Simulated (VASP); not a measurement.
# TaS2 in VASP: further runs, part 3 of 3

VASP 6.6.1. The steps go on from the part before.

**5. Single point, PBE+D3(BJ) (layers slid over each other)**

INCAR

```
SYSTEM = TaS2
PREC = Accurate ; ENCUT = 400
EDIFF = 1E-6 ; ISMEAR = 0
SIGMA = 0.1 ; LREAL = .FALSE.
LASPH = .TRUE. ; NELM = 120
ALGO = Normal ; ISIF = 2
LWAVE = .FALSE. ; LCHARG = .FALSE.
LDIPOL = .TRUE. ; IDIPOL = 3
DIPOL = 0.5 0.5 0.399 ; GGA = PE
IVDW = 12 ; NBANDS = 32
GGA_COMPAT = .FALSE. ; NELMDL = -8
```

KPOINTS

```
regular mesh
0
G
  12 12 1
  0 0 0
```

POSCAR

```
TaS2
1.0
    3.3435339237      0.0000000000      0.0000000000
   -1.6717669619      2.8955853164      0.0000000000
    0.0000000000      0.0000000000     23.6702361997
S Ta
4 2
Direct
    0.6666666667      0.3333333333      0.1901121713
    0.3333333333      0.6666666667      0.3204496160
    1.2222222222     -0.2222222222      0.4784539539
    0.8888888889      0.1111111111      0.6087913985
    0.0000000000      0.0000000000      0.2552808936
    0.5555555556     -0.5555555556      0.5436226762
```

Potentials or basis: VASP PAW PBE potentials, release 64 (S, Ta_pv).

The run is started by

```sh
cat potpaw_PBE.64/S/POTCAR potpaw_PBE.64/Ta_pv/POTCAR > POTCAR
mpirun -np 1 vasp_std > vasp.out
```

OUTCAR:

```text
SYSTEM = TaS2
   PREC = Accurate
   ENCUT = 400
   EDIFF = 1E-6
   ISMEAR = 0
   LREAL = .FALSE.
   LASPH = .TRUE.
   NELM = 120
   ISIF = 2
   GGA = PE
   IVDW = 12
   NELMDL = -8
 IVDW          = 12

 ion  position               nearest neighbor table
   1  0.667  0.333  0.190-   5 2.47   5 2.47   5 2.47
   2  0.333  0.667  0.320-   5 2.47   5 2.47   5 2.47
   3  0.222  0.778  0.478-   6 2.47   6 2.47   6 2.47
   4  0.889  0.111  0.609-   6 2.47   6 2.47   6 2.47
   5  0.000  0.000  0.255-   1 2.47   1 2.47   1 2.47   2 2.47   2 2.47   2 2.47
   6  0.556  0.444  0.544-   3 2.47   4 2.47   3 2.47   4 2.47   4 2.47   3 2.47

  LATTYP: Found a hexagonal cell.
 ALAT       =     3.3435339237
 C/A-ratio  =     7.0794066218

  Lattice vectors:

 A1 = (   3.3435339237,   0.0000000000,   0.0000000000)
 A2 = (  -1.6717669619,   2.8955853164,   0.0000000000)
 A3 = (   0.0000000000,   0.0000000000,  23.6702361997)

Analysis of symmetry for initial positions (statically):
=====================================================================
 Subroutine PRICEL returns:
 Original cell was already a primitive cell.

 Routine SETGRP: Setting up the symmetry group for a
 hexagonal supercell.

 Subroutine GETGRP returns: Found  4 space group operations
 (whereof  2 operations were pure point group operations)
 out of a pool of 24 trial point group operations.

The static configuration has the point symmetry C_1h.
 The point group associated with its full space group is C_2h.

Analysis of symmetry for dynamics (positions and initial velocities):
=====================================================================
 Subroutine PRICEL returns:
 Original cell was already a primitive cell.

 Routine SETGRP: Setting up the symmetry group for a
 hexagonal supercell.

 Subroutine GETGRP returns: Found  4 space group operations
 (whereof  2 operations were pure point group operations)
 out of a pool of 24 trial point group operations.

The dynamic configuration has the point symmetry C_1h.
 The point group associated with its full space group is C_2h.

 Subroutine INISYM returns: Found  4 space group operations
 (whereof  2 operations are pure point group operations),
 and found     1 'primitive' translations

----------------------------------------------------------------------------------------

                                     Primitive cell

  volume of cell :     229.1631

  direct lattice vectors                    reciprocal lattice vectors
     3.343533924  0.000000000  0.000000000     0.299084748  0.172676660  0.000000000
    -1.671766962  2.895585316  0.000000000     0.000000000  0.345353319  0.000000000
     0.000000000  0.000000000 23.670236200     0.000000000  0.000000000  0.042247149

  length of vectors
     3.343533924  3.343533924 23.670236200     0.345353319  0.345353319  0.042247149

  position of ions in fractional coordinates (direct lattice)
     0.666666667  0.333333333  0.190112171
     0.333333333  0.666666667  0.320449616
     0.222222222  0.777777778  0.478453954
     0.888888889  0.111111111  0.608791399
     0.000000000  0.000000000  0.255280894
     0.555555556  0.444444444  0.543622676

  ion indices of the primitive-cell ions
   primitive index   ion index
                 1           1
                 2           2
                 3           3
[... 58 lines left out ...]
   number of dos      NEDOS =    301   number of ions     NIONS =      6
   total plane-waves  NPLWV =  92160
   dimension x,y,z NGX =    24 NGY =   24 NGZ =  160
   dimension x,y,z NGXF=    48 NGYF=   48 NGZF=  320
   ions per type =               4   2
   NGX,Y,Z   is equivalent  to a cutoff of  11.93, 11.93, 11.24 a.u.
   NGXF,Y,Z  is equivalent  to a cutoff of  23.87, 23.87, 22.47 a.u.
 SYSTEM =  TaS2
   PREC   = accura    normal or accurate (medium, high low for compatibility)
   ISTART =      0    job   : 0-new  1-cont  2-samecut
   ICHARG =      2    charge: 1-file 2-atom 10-const
   ISPIN  =      1    spin polarized calculation?
   LNONCOLLINEAR =      F non collinear calculations
   LSORBIT =      F    spin-orbit coupling
   LASPH  =      T    aspherical Exc in radial PAW
   ENCUT  =  400.0 eV  29.40 Ry    5.42 a.u.   5.45  5.45 38.60*2*pi/ulx,y,z
   NELM   =    120;   NELMIN=  2; NELMDL= -8     # of ELM steps
   EDIFF  = 0.1E-05   stopping-criterion for ELM
   LREAL  =      F    real-space projection
   EDIFFG = 0.1E-04   stopping-criterion for IOM
   NSW    =      0    number of steps for IOM
   IBRION =     -1    ionic relax: 0-MD 1-quasi-New 2-CG
   NFREE  =      0    steps in history (QN), initial steepest desc. (CG)
   ISIF   =      2    stress and relaxation
   ISYM   =      2    0-nonsym 1-usesym 2-fastsym
   POTIM  = 0.5000    time-step for ionic-motion
   TEBEG  =    0.0;   TEEND  =   0.0 temperature during run
   PSTRESS=    0.0 pullay stress
   NELECT =      46.0000    total number of electrons
   NUPDOWN=      -1.0000    fix difference up-down
   EMIN   =  10.00;   EMAX   =-10.00  energy-range for DOS
   EFERMI =   0.00;   METHOD = LEGACY
   ISMEAR =     0;   SIGMA  =   0.10  broadening in eV -4-tet -1-fermi 0-gaus
   EFERMI_NEDOS =   21; number of points for ismear=-14 and -15
   IALGO  =     38    algorithm
   IMIX   =      4    mixing-type and parameters
     AMIX     =   0.40;   BMIX     =  1.00
     AMIX_MAG =   1.60;   BMIX_MAG =  1.00
  volume/ion in A,a.u.               =      38.19       257.74
  Fermi-wavevector in a.u.,A,eV,Ry     =   0.958545  1.811388 12.501151  0.918809
  Thomas-Fermi vector in A             =   2.087662
   LORBIT       =      0    0 simple, 1 ext, 2 COOP (PROOUT), +10 PAW based schemes
   GGA     = PE    functional components
   LHFCALC =     F    Hartree Fock is set to
   AEXX    =    0.0000 exact exchange contribution
   IVDW    =    12    specifies the selected vdW correction
   LEPSILON=     F    determine dielectric tensor
   LRPA    =     F    only Hartree local field effects (RPA)
 non-spin polarized calculation
 Gauss-broadening in eV      SIGMA  =   0.10
  energy-cutoff  :      400.00
  volume of cell :      229.16
 maximum number of plane-waves:      4245
 NGX is ok and might be reduce to    24
   NGX = 11   NGY = 11   NGZ = 77

 dipolmoment           0.000000      0.000000      0.000073 electrons x Angstroem

 number of electron      45.9999996 magnetization

 dipolmoment           0.000000      0.000000     -0.000003 electrons x Angstroem

 Free energy of the ion-electron system (eV)
  ---------------------------------------------------
  ext. energy  EPLUGINS =         0.00000000
  ---------------------------------------------------
  free energy    TOTEN  =       -46.30177640 eV

  energy without entropy =      -46.28552759  energy(sigma->0) =      -46.29365200

 E-fermi :   0.3139     XC(G=0):  -5.8313

 val. band max:        0.3026952762   @ k =   0.4167   0.4167   0.0000
 cond. band min:       0.3484019382   @ k =   0.4167   0.1667   0.0000
 fundamental gap:      0.0457066619
 Fermi energy:         0.3139438495

 k-point     1 :       0.0000    0.0000    0.0000
  band No.  band energies     occupation
      1     -35.0235      2.00000
      2     -35.0234      2.00000
      3     -35.0043      2.00000
      4     -35.0042      2.00000
      5     -35.0030      2.00000
      6     -35.0029      2.00000
[... 829 lines left out ...]
     31       5.1609      0.00000
     32       5.4617      0.00000

 [... further k-points ...]

------------------------ aborting loop because EDIFF is reached ----------------------------------------

 vacuum level on the upper side and lower side of the slab       (xc-potential included)        -0.122        -0.124

 Edisp (eV)   -1.91136

 E8    (eV) :    -0.8433

  FORCE on cell =-STRESS in cart. coord.  units (eV):
  Direction    XX          YY          ZZ          XY          YZ          ZX
  --------------------------------------------------------------------------------------
  -------------------------------------------------------------------------------------
  Total      -0.24761    -0.22827    -0.72881     0.01675     0.02773    -0.04802
  in kB      -1.73116    -1.59590    -5.09540     0.11714     0.19385    -0.33576
  external pressure =       -2.81 kB  Pullay stress =        0.00 kB

 VOLUME and BASIS-vectors are now :
 -----------------------------------------------------------------------------
  energy-cutoff  :      400.00
  volume of cell :      229.16
      direct lattice vectors                 reciprocal lattice vectors
     3.343533924  0.000000000  0.000000000     0.299084748  0.172676660  0.000000000
    -1.671766962  2.895585316  0.000000000     0.000000000  0.345353319  0.000000000
     0.000000000  0.000000000 23.670236200     0.000000000  0.000000000  0.042247149

 POSITION                                       TOTAL-FORCE (eV/Angst)
 -----------------------------------------------------------------------------------
      1.67177      0.96520      4.50000         0.004029     -0.002326      0.003643
     -0.00000      1.93039      7.58512         0.000499     -0.000288      0.043962
     -0.55726      2.25212     11.32512        -0.000499      0.000288     -0.043962
      2.78628      0.32173     14.41024        -0.004029      0.002326     -0.003643
      0.00000      0.00000      6.04256         0.001122     -0.000648      0.066803
      1.11451      1.28693     12.86768        -0.001122      0.000648     -0.066803
 -----------------------------------------------------------------------------------
    total drift:                                0.000000     -0.000000     -0.000135

  FREE ENERGIE OF THE ION-ELECTRON SYSTEM (eV)
  ---------------------------------------------------
  free  energy   TOTEN  =       -48.2131327861 eV

  energy  without entropy=      -48.1968839699  energy(sigma->0) =      -48.20500838

 vacuum level on the upper side and lower side of the slab         5.251         5.250
```

Wall time 11 min (1 thread of Intel Xeon 8259CL, shared host); peak memory 0.39 GiB.

Results:

- Free energy: -48.2131 eV
- Largest force: 0.067 eV/Å
- Band gap on the k mesh: zero (bands 23 and 24 overlap by 2.61 eV)
- Dispersion energy per atom: -0.319 eV

Forces in eV/Å, atoms in the order of the input:
```
S    0.004 -0.002  0.004
S    0.000  0.000  0.044
S    0.000  0.000 -0.044
S   -0.004  0.002 -0.004
Ta   0.001 -0.001  0.067
Ta  -0.001  0.001 -0.067
```

Caveat: the cell differs from its parent crystal (layers slid over each other); spin-orbit coupling is left out, which moves the levels of the heavy elements.

**6. Single point, PBE+D3(BJ) (layers slid over each other)**

INCAR

```
ALGO = Normal ; DIPOL = 0.5 0.5 0.421
EDIFF = 1E-6 ; ENCUT = 400
GGA = PE ; GGA_COMPAT = False
IDIPOL = 3 ; ISIF = 2
ISMEAR = 0 ; IVDW = 12
LASPH = True ; LCHARG = True
LDIPOL = True ; LELF = True
LREAL = False ; LVACPOTAV = True
LVHAR = True ; LWAVE = False
NBANDS = 32 ; NELM = 120
NELMDL = -8 ; PREC = Accurate
SIGMA = 0.1
```

KPOINTS

```
k-points
0
Gamma
  12 12 1
```

POSCAR

```
TaS2
1.0
    3.3435339237      0.0000000000      0.0000000000
   -1.6717669619      2.8955853164      0.0000000000
    0.0000000000      0.0000000000     23.6702361997
S Ta
4 2
Direct
    0.6666666667      0.3333333333      0.1901121713
    0.3333333333      0.6666666667      0.3204496160
    1.2222222222     -0.2222222222      0.5207011031
    0.8888888889      0.1111111111      0.6510385477
    0.0000000000      0.0000000000      0.2552808936
    0.5555555556     -0.5555555556      0.5858698254
```

Potentials or basis: VASP PAW PBE potentials, release 64 (S, Ta_pv).

The run is started by

```sh
cat potpaw_PBE.64/S/POTCAR potpaw_PBE.64/Ta_pv/POTCAR > POTCAR
mpirun -np 1 vasp_std > vasp.out
```

OUTCAR:

```text
EDIFF = 1E-6
   ENCUT = 400
   GGA = PE
   ISIF = 2
   ISMEAR = 0
   IVDW = 12
   LASPH = True
   LREAL = False
   NELM = 120
   NELMDL = -8
   PREC = Accurate
 IVDW          = 12

 ion  position               nearest neighbor table
   1  0.667  0.333  0.190-   5 2.47   5 2.47   5 2.47
   2  0.333  0.667  0.320-   5 2.47   5 2.47   5 2.47
   3  0.222  0.778  0.521-   6 2.47   6 2.47   6 2.47
   4  0.889  0.111  0.651-   6 2.47   6 2.47   6 2.47
   5  0.000  0.000  0.255-   1 2.47   1 2.47   1 2.47   2 2.47   2 2.47   2 2.47
   6  0.556  0.444  0.586-   3 2.47   4 2.47   3 2.47   4 2.47   4 2.47   3 2.47

[... 1058 lines left out ...]
  Total      -0.11729    -0.11570    -0.58159     0.00138     0.00009    -0.00015
  in kB      -0.82003    -0.80888    -4.06616     0.00966     0.00060    -0.00104
  external pressure =       -1.90 kB  Pullay stress =        0.00 kB

 VOLUME and BASIS-vectors are now :
 -----------------------------------------------------------------------------
  energy-cutoff  :      400.00
  volume of cell :      229.16
      direct lattice vectors                 reciprocal lattice vectors
     3.343533924  0.000000000  0.000000000     0.299084748  0.172676660  0.000000000
    -1.671766962  2.895585316  0.000000000     0.000000000  0.345353319  0.000000000
     0.000000000  0.000000000 23.670236200     0.000000000  0.000000000  0.042247149

 POSITION                                       TOTAL-FORCE (eV/Angst)
 -----------------------------------------------------------------------------------
      1.67177      0.96520      4.50000         0.000216     -0.000125      0.014382
     -0.00000      1.93039      7.58512        -0.000590      0.000341      0.029477
     -0.55726      2.25212     12.32512         0.000590     -0.000341     -0.029477
      2.78628      0.32173     15.41024        -0.000216      0.000125     -0.014382
      0.00000      0.00000      6.04256         0.000191     -0.000110      0.026031
      1.11451      1.28693     13.86768        -0.000191      0.000110     -0.026031
 -----------------------------------------------------------------------------------
    total drift:                                0.000000     -0.000000      0.000048

  FREE ENERGIE OF THE ION-ELECTRON SYSTEM (eV)
  ---------------------------------------------------
  free  energy   TOTEN  =       -48.1161381381 eV

  energy  without entropy=      -48.0994291706  energy(sigma->0) =      -48.10778365

 vacuum level on the upper side and lower side of the slab         5.326         5.326
```

OSZICAR:

```text
N       E                     dE             d eps       ncg     rms          rms(c)
DAV:   1     0.294201745420E+03    0.29420E+03   -0.19742E+04  3192   0.992E+02
DAV:   2    -0.253029685395E+02   -0.31950E+03   -0.30951E+03  3520   0.255E+02
DAV:   3    -0.488236704232E+02   -0.23521E+02   -0.23101E+02  3456   0.668E+01
[... 19 lines left out ...]
DAV:  23    -0.463023573657E+02   -0.25691E-04   -0.20658E-06  2296   0.461E-03    0.820E-04
DAV:  24    -0.463023633396E+02   -0.59739E-05   -0.34212E-07  2296   0.213E-03    0.688E-04
DAV:  25    -0.463023649509E+02   -0.16113E-05   -0.91120E-08  2040   0.105E-03    0.438E-04
DAV:  26    -0.463023666377E+02   -0.16868E-05   -0.14295E-07  1928   0.978E-04    0.137E-04
DAV:  27    -0.463023666560E+02   -0.18245E-07   -0.24787E-08  1808   0.472E-04
   1 F= -.48116138E+02 E0= -.48107784E+02  d E =-.167090E-01
```

Run time: 10 min. Hardware: 1 thread of Intel Xeon 8259CL, shared host; peak memory 0.4 GiB.

What came out:

- Free energy: -48.1161 eV
- Largest force: 0.029 eV/Å
- Band gap on the k mesh: zero (bands 23 and 24 overlap by 2.63 eV)
- Dispersion energy per atom: -0.302 eV

Forces on the atoms (eV/Å):
```
S    0.000  0.000  0.014
S   -0.001  0.000  0.029
S    0.001  0.000 -0.029
S    0.000  0.000 -0.014
Ta   0.000  0.000  0.026
Ta   0.000  0.000 -0.026
```

Caveat: the cell differs from its parent crystal (layers slid over each other); spin-orbit coupling is left out, which moves the levels of the heavy elements.

**7. The runs side by side**

| cell | gap on the mesh (eV) | largest force (eV/Å) |
| --- | --- | --- |
| as given, atomic positions A | none | 0.08 |
| as given, atomic positions B | none | 0.05 |
| as given, atomic positions C | none | 0.11 |
| as given, atomic positions D | none | 0.07 |
| as given, atomic positions E | none | 0.03 |

Alike in all rows: task single point; level PBE+D3(BJ); potentials or basis VASP PAW PBE potentials, release 64 (S, Ta_pv); no spin polarisation; k mesh 12 × 12 × 1; cutoff (eV) 400; smearing gaussian 0.1 eV.

Caveats: spin-orbit coupling is left out, which moves the levels of the heavy elements.

Total energies depend on the potentials used, so only differences within one code and one set of settings carry meaning.

The gap in the log of VASP goes by the Fermi energy; the results here count the filled bands.